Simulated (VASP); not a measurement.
A run of VASP 6.6.1 is set up as follows.

File POSCAR:

```
Cr
1.0
   -1.4146560909      1.4146560909      1.4146560909
    1.4146560909     -1.4146560909      1.4146560909
    1.4146560909      1.4146560909     -1.4146560909
Cr
1
Direct
    0.0000000000      0.0000000000      0.0000000000
```

Contents of INCAR.step1:

```
PREC = Accurate
ENCUT = 550
ISMEAR = -1
SIGMA = 0.1
LREAL = F
LASPH = T
NELM = 120
NBANDS = 12
GGA = PE
ALGO = Normal
EDIFF = 1E-5
LWAVE = T
LCHARG = F
GGA_COMPAT = F
```

The input INCAR.step2:

```
PREC = Accurate
ENCUT = 550
EDIFF = 1E-6
ISMEAR = -1
SIGMA = 0.1
LREAL = F
LASPH = T
NELM = 120
ALGO = Normal
ISIF = 2
LWAVE = F
LCHARG = F
METAGGA = R2SCAN
LMIXTAU = T
NBANDS = 12
ISTART = 1
GGA_COMPAT = F
```

Contents of KPOINTS:

```
regular mesh
0
Gamma
  17 17 17
```

Potentials or basis: VASP PAW PBE potentials, release 64 (Cr_pv).

Launch:

```bash
$ cat potpaw_PBE.64/Cr_pv/POTCAR > POTCAR
$ cp INCAR.step1 INCAR
$ mpirun -np 1 vasp_std > vasp.out
$ cp INCAR.step2 INCAR
$ mpirun -np 1 vasp_std > vasp.out
```

Problem. What does it give for the band gap on the k mesh?

Solution. Zero (band 6 reaches 13.66 eV, above the bottom of band 7 at 10.22 eV).

Problem. Predict the pressure.

Solution. 0.5 GPa.

Caveat: the PAW data sets were made with another functional, which shifts forces and pressure a little; the run has no spin polarisation. Spin polarisation is off, so any magnetic state and its effect on volume and gap are missing.

The r2SCAN single point behind this took 2.1 min of wall time on one MPI rank of Intel Xeon 8259CL. The host was shared with other jobs.
